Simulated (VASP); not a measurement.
# H10SO4 in VASP: further runs

Runs on H10SO4. Level: r2SCAN+D3(BJ). Tasks: single point.

Program: VASP 6.6.1. These are calculated values, not measurements. Logs are shortened: lines on timing, memory, paths and dates and some standing lists are left out, and cuts for length are marked.

### 1 The cell of the first run

The cell holds an amorphous packing of atoms, 15 atoms: a = 6.162 Å, b = 6.162 Å, c = 6.162 Å, α = 90.00°, β = 90.00°, γ = 90.00°.

### 2 Single point, r2SCAN+D3(BJ)

Input file POSCAR:

```
H10SO4
1.0
    6.1622400000      0.0000000000      0.0000000000
    0.0000000000      6.1622400000      0.0000000000
    0.0000000000      0.0000000000      6.1622400000
O H S
4 10 1
Direct
    0.7928448097      0.5826452718      0.4709326479
    0.0627369268      0.3531832580      0.2041627720
    0.4057453134      0.3483798099      0.6498124059
    0.8674767617      0.2860485797      0.8135353378
    0.8593628291      0.7257912707      0.4892214519
    0.8855546035      0.5199408007      0.3593173911
    0.0311250454      0.3252551020      0.0507120787
    0.1918295944      0.4483272317      0.2060776601
    0.4846289661      0.4543153139      0.5700524485
    0.4563275692      0.2137209846      0.5812172197
    0.7126466999      0.2835819442      0.8303474061
    0.8774244431      0.3853955704      0.6914206522
    0.1760561095      1.0738952069      0.3364523290
    0.2395395181      0.9715947448      0.6165939658
    0.2602625019      0.8861063509      0.4208859116
```

Input file INCAR.step1:

```
SYSTEM = H10SO4
ALGO = Normal
EDIFF = 1E-5
ENCUT = 910
GGA = PE
GGA_COMPAT = .FALSE.
ISMEAR = -1
LASPH = .TRUE.
LCHARG = .FALSE.
LREAL = Auto
LWAVE = .TRUE.
NBANDS = 33
NELM = 120
PREC = Accurate
SIGMA = 0.02
```

Input file INCAR.step2:

```
SYSTEM = H10SO4
ALGO = Normal
EDIFF = 1E-6
ENCUT = 910
GGA_COMPAT = .FALSE.
ISIF = 2
ISMEAR = -1
ISTART = 1
IVDW = 12
LASPH = .TRUE.
LCHARG = .FALSE.
LMIXTAU = .TRUE.
LREAL = Auto
LWAVE = .FALSE.
METAGGA = R2SCAN
NBANDS = 33
NELM = 120
PREC = Accurate
SIGMA = 0.02
VDW_A1 = 0.49484001
VDW_A2 = 5.73083694
VDW_S6 = 1.0
VDW_S8 = 0.78981345
```

Input file KPOINTS:

```
k-points
0
G
  1 1 1
  0 0 0
```

Potentials or basis: VASP PAW PBE potentials, release 64 (O_h, H_h, S).

Command:

```sh
$ cat potpaw_PBE.64/O_h/POTCAR potpaw_PBE.64/H_h/POTCAR potpaw_PBE.64/S/POTCAR > POTCAR
$ cp INCAR.step1 INCAR
$ mpirun -np 1 vasp_gam > vasp.out
$ cp INCAR.step2 INCAR
$ mpirun -np 1 vasp_gam > vasp.out
```

OUTCAR:

```text
SYSTEM = H10SO4
   EDIFF = 1E-6
   ENCUT = 910
   ISIF = 2
   ISMEAR = -1
   ISTART = 1
   IVDW = 12
   LASPH = .TRUE.
   LREAL = Auto
   METAGGA = R2SCAN
   NELM = 120
   PREC = Accurate
 IVDW          = 12

 ion  position               nearest neighbor table
   1  0.793  0.583  0.471-   6 0.97   5 0.98
   2  0.063  0.353  0.204-   7 0.98   8 0.99
   3  0.406  0.348  0.650-   9 0.95  10 0.98
   4  0.867  0.286  0.814-  11 0.96  12 0.97
   5  0.859  0.726  0.489-   1 0.98
   6  0.886  0.520  0.359-   1 0.97
   7  0.031  0.325  0.051-   2 0.98
   8  0.192  0.448  0.206-   2 0.99
   9  0.485  0.454  0.570-   3 0.95
  10  0.456  0.214  0.581-   3 0.98
  11  0.713  0.284  0.830-   4 0.96
  12  0.877  0.385  0.691-   4 0.97
  13  0.176  0.074  0.336-  15 1.37
  14  0.240  0.972  0.617-  15 1.32
  15  0.260  0.886  0.421-  14 1.32  13 1.37

  LATTYP: Found a simple cubic cell.
 ALAT       =     6.1622400000

  Lattice vectors:

 A1 = (   6.1622400000,   0.0000000000,   0.0000000000)
 A2 = (   0.0000000000,   6.1622400000,   0.0000000000)
 A3 = (   0.0000000000,   0.0000000000,   6.1622400000)

Analysis of symmetry for initial positions (statically):
=====================================================================
 Subroutine PRICEL returns:
 Original cell was already a primitive cell.

 Routine SETGRP: Setting up the symmetry group for a
 simple cubic supercell.

 Subroutine GETGRP returns: Found  1 space group operations
 (whereof  1 operations were pure point group operations)
 out of a pool of 48 trial point group operations.

The static configuration has the point symmetry C_1 .

Analysis of symmetry for dynamics (positions and initial velocities):
=====================================================================
 Subroutine PRICEL returns:
 Original cell was already a primitive cell.

 Routine SETGRP: Setting up the symmetry group for a
 simple cubic supercell.

 Subroutine GETGRP returns: Found  1 space group operations
 (whereof  1 operations were pure point group operations)
 out of a pool of 48 trial point group operations.

The dynamic configuration has the point symmetry C_1 .

 Subroutine INISYM returns: Found  1 space group operations
 (whereof  1 operations are pure point group operations),
 and found     1 'primitive' translations

----------------------------------------------------------------------------------------

                                     Primitive cell

  volume of cell :     234.0000

  direct lattice vectors                    reciprocal lattice vectors
     6.162240000  0.000000000  0.000000000     0.162278652  0.000000000  0.000000000
     0.000000000  6.162240000  0.000000000     0.000000000  0.162278652  0.000000000
     0.000000000  0.000000000  6.162240000     0.000000000  0.000000000  0.162278652

  length of vectors
     6.162240000  6.162240000  6.162240000     0.162278652  0.162278652  0.162278652

  position of ions in fractional coordinates (direct lattice)
     0.792844810  0.582645272  0.470932648
     0.062736927  0.353183258  0.204162772
     0.405745313  0.348379810  0.649812406
     0.867476762  0.286048580  0.813535338
     0.859362829  0.725791271  0.489221452
     0.885554603  0.519940801  0.359317391
     0.031125045  0.325255102  0.050712079
     0.191829594  0.448327232  0.206077660
     0.484628966  0.454315314  0.570052449
     0.456327569  0.213720985  0.581217220
     0.712646700  0.283581944  0.830347406
     0.877424443  0.385395570  0.691420652
     0.176056110  0.073895207  0.336452329
     0.239539518  0.971594745  0.616593966
     0.260262502  0.886106351  0.420885912

  ion indices of the primitive-cell ions
   primitive index   ion index
                 1           1
                 2           2
                 3           3
                 4           4
                 5           5
                 6           6
                 7           7
                 8           8
                 9           9
                10          10
                11          11
                12          12
                13          13
                14          14
                15          15

----------------------------------------------------------------------------------------

 KPOINTS: k-points

Automatic generation of k-mesh.
 Grid dimensions read from file:
 generate k-points for:    1    1    1

 Generating k-lattice:

  Cartesian coordinates                     Fractional coordinates (reciprocal lattice)
     0.162278652  0.000000000  0.000000000     1.000000000  0.000000000  0.000000000
     0.000000000  0.162278652  0.000000000     0.000000000  1.000000000  0.000000000
     0.000000000  0.000000000  0.162278652     0.000000000  0.000000000  1.000000000

  Length of vectors
     0.162278652  0.162278652  0.162278652

  Shift w.r.t. Gamma in fractional coordinates (k-lattice)
     0.000000000  0.000000000  0.000000000

 Subroutine IBZKPT returns following result:
 ===========================================

 Found      1 irreducible k-points:

 Following reciprocal coordinates:
            Coordinates               Weight
  0.000000  0.000000  0.000000      1.000000
   k-points           NKPTS =      1   k-points in BZ     NKDIM =      1   number of bands    NBANDS=     33
   number of dos      NEDOS =    301   number of ions     NIONS =     15
   total plane-waves  NPLWV = 262144
   dimension x,y,z NGX =    64 NGY =   64 NGZ =   64
   dimension x,y,z NGXF=   128 NGYF=  128 NGZF=  128
   ions per type =               4  10   1
   NGX,Y,Z   is equivalent  to a cutoff of  17.27, 17.27, 17.27 a.u.
   NGXF,Y,Z  is equivalent  to a cutoff of  34.53, 34.53, 34.53 a.u.
 SYSTEM =  H10SO4
   PREC   = accura    normal or accurate (medium, high low for compatibility)
   ISTART =      1    job   : 0-new  1-cont  2-samecut
   ICHARG =      0    charge: 1-file 2-atom 10-const
   ISPIN  =      1    spin polarized calculation?
   LNONCOLLINEAR =      F non collinear calculations
   LSORBIT =      F    spin-orbit coupling
   LASPH  =      T    aspherical Exc in radial PAW
   ENCUT  =  910.0 eV  66.88 Ry    8.18 a.u.  15.16 15.16 15.16*2*pi/ulx,y,z
   NELM   =    120;   NELMIN=  2; NELMDL=  0     # of ELM steps
   EDIFF  = 0.1E-05   stopping-criterion for ELM
   LREAL  =      T    real-space projection
   EDIFFG = 0.1E-04   stopping-criterion for IOM
   NSW    =      0    number of steps for IOM
   IBRION =     -1    ionic relax: 0-MD 1-quasi-New 2-CG
   NFREE  =      0    steps in history (QN), initial steepest desc. (CG)
   ISIF   =      2    stress and relaxation
   ISYM   =      2    0-nonsym 1-usesym 2-fastsym
   POTIM  = 0.5000    time-step for ionic-motion
   TEBEG  =    0.0;   TEEND  =   0.0 temperature during run
   PSTRESS=    0.0 pullay stress
   NELECT =      40.0000    total number of electrons
   NUPDOWN=      -1.0000    fix difference up-down
   EMIN   =  10.00;   EMAX   =-10.00  energy-range for DOS
   EFERMI =   0.00;   METHOD = LEGACY
   ISMEAR =    -1;   SIGMA  =   0.02  broadening in eV -4-tet -1-fermi 0-gaus
   EFERMI_NEDOS =   21; number of points for ismear=-14 and -15
   IALGO  =     38    algorithm
   IMIX   =      4    mixing-type and parameters
     AMIX     =   0.40;   BMIX     =  1.00
     AMIX_MAG =   1.60;   BMIX_MAG =  1.00
  volume/ion in A,a.u.               =      15.60       105.27
  Fermi-wavevector in a.u.,A,eV,Ry     =   0.908565  1.716940 11.231489  0.825491
  Thomas-Fermi vector in A             =   2.032507
   LORBIT       =      0    0 simple, 1 ext, 2 COOP (PROOUT), +10 PAW based schemes
   METAGGA = R2SCAN    functional components
   LHFCALC =     F    Hartree Fock is set to
   AEXX    =    0.0000 exact exchange contribution
   IVDW    =    12    specifies the selected vdW correction
   LEPSILON=     F    determine dielectric tensor
   LRPA    =     F    only Hartree local field effects (RPA)
 non-spin polarized calculation
  energy-cutoff  :      910.00
  volume of cell :      234.00
 maximum number of plane-waves:      7266
 NGX is ok and might be reduce to    64
   NGX = 31   NGY = 31   NGZ = 31

 number of electron      39.9999999 magnetization

 Free energy of the ion-electron system (eV)
  ---------------------------------------------------
  ext. energy  EPLUGINS =         0.00000000
  ---------------------------------------------------
  free energy    TOTEN  =       -78.27462025 eV

  energy without entropy =      -78.27462025  energy(sigma->0) =      -78.27462025

 E-fermi :  -3.4413     XC(G=0):  -5.5495

 val. band max:       -4.0186512429   @ k =   0.0000   0.0000   0.0000
 cond. band min:       0.9196980799   @ k =   0.0000   0.0000   0.0000
 fundamental gap:      4.9383493228
 Fermi energy:        -3.4413184619

 k-point     1 :       0.0000    0.0000    0.0000
  band No.  band energies     occupation
      1     -24.3216      2.00000
      2     -24.0601      2.00000
      3     -23.7683      2.00000
      4     -23.6991      2.00000
      5     -16.7177      2.00000
      6     -11.1385      2.00000
[... 24 lines left out ...]
     31       7.0036      0.00000
     32       7.3781      0.00000
 [bands above 32 left out]

------------------------ aborting loop because EDIFF is reached ----------------------------------------

 Edisp (eV)   -0.21658

 E8    (eV) :    -0.0356

  FORCE on cell =-STRESS in cart. coord.  units (eV):
  Direction    XX          YY          ZZ          XY          YZ          ZX
  --------------------------------------------------------------------------------------
  -------------------------------------------------------------------------------------
  Total      -0.75714    -1.58411     0.82957     0.35879    -0.34907    -0.50581
  in kB      -5.18409   -10.84627     5.68001     2.45660    -2.39008    -3.46326
  external pressure =       -3.45 kB  Pullay stress =        0.00 kB

 VOLUME and BASIS-vectors are now :
 -----------------------------------------------------------------------------
  energy-cutoff  :      910.00
  volume of cell :      234.00
      direct lattice vectors                 reciprocal lattice vectors
     6.162240000  0.000000000  0.000000000     0.162278652  0.000000000  0.000000000
     0.000000000  6.162240000  0.000000000     0.000000000  0.162278652  0.000000000
     0.000000000  0.000000000  6.162240000     0.000000000  0.000000000  0.162278652

 POSITION                                       TOTAL-FORCE (eV/Angst)
 -----------------------------------------------------------------------------------
      4.88570      3.59040      2.90200         0.239271      0.745556      0.205505
      0.38660      2.17640      1.25810         1.186111      0.700082      0.041705
      2.50030      2.14680      4.00430         0.078675     -1.214870     -0.043364
      5.34560      1.76270      5.01320         0.082637     -0.128207     -0.106906
      5.29560      4.47250      3.01470        -0.355852     -0.520013      0.063562
      5.45700      3.20400      2.21420        -0.010104     -0.426872     -0.239897
      0.19180      2.00430      0.31250        -0.322316      0.128252     -0.073033
      1.18210      2.76270      1.26990        -0.906213     -0.750709     -0.062656
      2.98640      2.79960      3.51280         0.587634      0.804844     -0.303599
      2.81200      1.31700      3.58160        -0.392241      0.584155      0.289200
      4.39150      1.74750      5.11680        -0.298925     -0.110332      0.329394
      5.40690      2.37490      4.26070         0.282252      0.227942     -0.122910
      1.08490      0.45536      2.07330         0.132250     -0.372986     -0.053126
      1.47610      5.98720      3.79960        -0.177874     -0.088350      0.507018
      1.60380      5.46040      2.59360        -0.125306      0.421509     -0.430893
 -----------------------------------------------------------------------------------
    total drift:                               -0.005418     -0.000752     -0.003179

  FREE ENERGIE OF THE ION-ELECTRON SYSTEM (eV)
  ---------------------------------------------------
  free  energy   TOTEN  =       -78.4911977642 eV

  energy  without entropy=      -78.4911977642  energy(sigma->0) =      -78.49119776
```

It took 1.8 min on 1 thread of Intel Xeon Platinum 8559C (Emerald Rapids), shared host; peak memory 0.6 GiB.

What came out:

```yaml
Free_energy: -78.4912 eV
Pressure: -0.3 GPa
Largest_force: 1.378 eV/Å
Band_gap_on_the_k_mesh: 4.94 eV
Dispersion_energy_per_atom: -0.014 eV
```

Forces on the atoms (eV/Å):
```
O    0.239  0.746  0.206
O    1.186  0.700  0.042
O    0.079 -1.215 -0.043
O    0.083 -0.128 -0.107
H   -0.356 -0.520  0.064
H   -0.010 -0.427 -0.240
H   -0.322  0.128 -0.073
H   -0.906 -0.751 -0.063
H    0.588  0.805 -0.304
H   -0.392  0.584  0.289
H   -0.299 -0.110  0.329
H    0.282  0.228 -0.123
H    0.132 -0.373 -0.053
H   -0.178 -0.088  0.507
S   -0.125  0.422 -0.431
```

Caveat: the k points lie up to 1.02 Å⁻¹ apart; the cutoff is under 1.25 times the usual one of these potentials, so pressure, stress and relaxed cells hold a basis-set (Pulay) error; the PAW data sets were made with another functional, which shifts forces and pressure a little.

### 3 Single point, r2SCAN+D3(BJ)

Input file POSCAR:

```
H10SO4
1.0
    6.1622400000      0.0000000000      0.0000000000
    0.0000000000      6.1622400000      0.0000000000
    0.0000000000      0.0000000000      6.1622400000
O H S
4 10 1
Direct
    0.7989627149      0.5985972633      0.4568630887
    0.0596698603      0.3514468765      0.2286181648
    0.4173482370      0.3643967129      0.6252271901
    0.8781060134      0.2964019577      0.8030521369
    0.8753797320      0.7337916082      0.4763852106
    0.8936847640      0.4996721971      0.3739711533
    0.0473691385      0.3670743106      0.0737556473
    0.2104754115      0.3908481331      0.2600839954
    0.5415563172      0.4509723737      0.5801461806
    0.4235310536      0.2465986395      0.5169873293
    0.7260833723      0.2735693514      0.8330736875
    0.8811893078      0.3953919354      0.6847185439
    0.1221309134      1.0353053435      0.2902678247
    0.1443630887      0.9917172976      0.5892986966
    0.2315554084      0.8804265981      0.4129991691
```

Input file INCAR.step1:

```
SYSTEM = H10SO4
PREC = Accurate ; ENCUT = 910
ISMEAR = -1 ; SIGMA = 0.02
LREAL = Auto ; LASPH = .True.
NELM = 120 ; NBANDS = 33
GGA = PE ; ALGO = Normal
EDIFF = 1E-5 ; LWAVE = .True.
LCHARG = .False. ; GGA_COMPAT = .False.
```

Input file INCAR.step2:

```
SYSTEM = H10SO4
PREC = Accurate ; ENCUT = 910
EDIFF = 1E-6 ; ISMEAR = -1
SIGMA = 0.02 ; LREAL = Auto
LASPH = .True. ; NELM = 120
ALGO = Normal ; ISIF = 2
LWAVE = .False. ; LCHARG = .False.
METAGGA = R2SCAN ; LMIXTAU = .True.
IVDW = 12 ; VDW_S6 = 1.0
VDW_S8 = 0.78981345 ; VDW_A1 = 0.49484001
VDW_A2 = 5.73083694 ; NBANDS = 33
ISTART = 1 ; GGA_COMPAT = .False.
```

Input file KPOINTS:

```
Automatic mesh
0
Gamma
  1 1 1
  0 0 0
```

Potentials or basis: VASP PAW PBE potentials, release 64 (O_h, H_h, S).

Command:

```sh
$ cat potpaw_PBE.64/O_h/POTCAR potpaw_PBE.64/H_h/POTCAR potpaw_PBE.64/S/POTCAR > POTCAR
$ cp INCAR.step1 INCAR
$ mpirun -np 1 vasp_gam > vasp.out
$ cp INCAR.step2 INCAR
$ mpirun -np 1 vasp_gam > vasp.out
```

Run time: 4.2 min. Hardware: 1 thread of Intel Xeon Platinum 8488C (Sapphire Rapids), shared host; peak memory 0.61 GiB.

Results (log left out):

| Property | Result |
| --- | --- |
| Free energy | -78.3361 eV |
| Pressure | -0.6 GPa |
| Largest force | 1.972 eV/Å |
| Band gap on the k mesh | 4.80 eV |
| Dispersion energy per atom | -0.014 eV |

Forces on the atoms (eV/Å):
```
O   -0.710 -0.539  0.437
O    1.126  0.009  0.184
O    0.417 -0.595 -1.018
O    0.182 -0.882  1.087
H    0.201 -0.247 -0.189
H    0.099  0.619 -0.165
H   -0.466 -0.121 -0.693
H   -0.728 -0.041  0.112
H   -0.111  0.357  0.054
H   -0.200  0.328  0.856
H    0.083  0.075 -0.154
H   -0.128  0.823 -0.678
H    0.578 -0.744  0.234
H    0.546 -0.711 -0.631
S   -0.888  1.669  0.563
```

Stress tensor (GPa, compression positive):
```
-0.73  0.60  0.27
 0.60 -0.86 -1.06
 0.27 -1.06 -0.36
```

Levels at points of the mesh, in eV from the valence-band top:
```
           k point  band 17  band 18  band 19  band 20  band 21  band 22  band 23  band 24
(0.00, 0.00, 0.00)    -1.17    -1.02    -0.96     0.00     4.80     6.30     7.47     7.78
```

Caveat: the k points lie up to 1.02 Å⁻¹ apart; the cutoff is under 1.25 times the usual one of these potentials, so pressure, stress and relaxed cells hold a basis-set (Pulay) error; the PAW data sets were made with another functional, which shifts forces and pressure a little.

(Continued in part 2 of 2.)
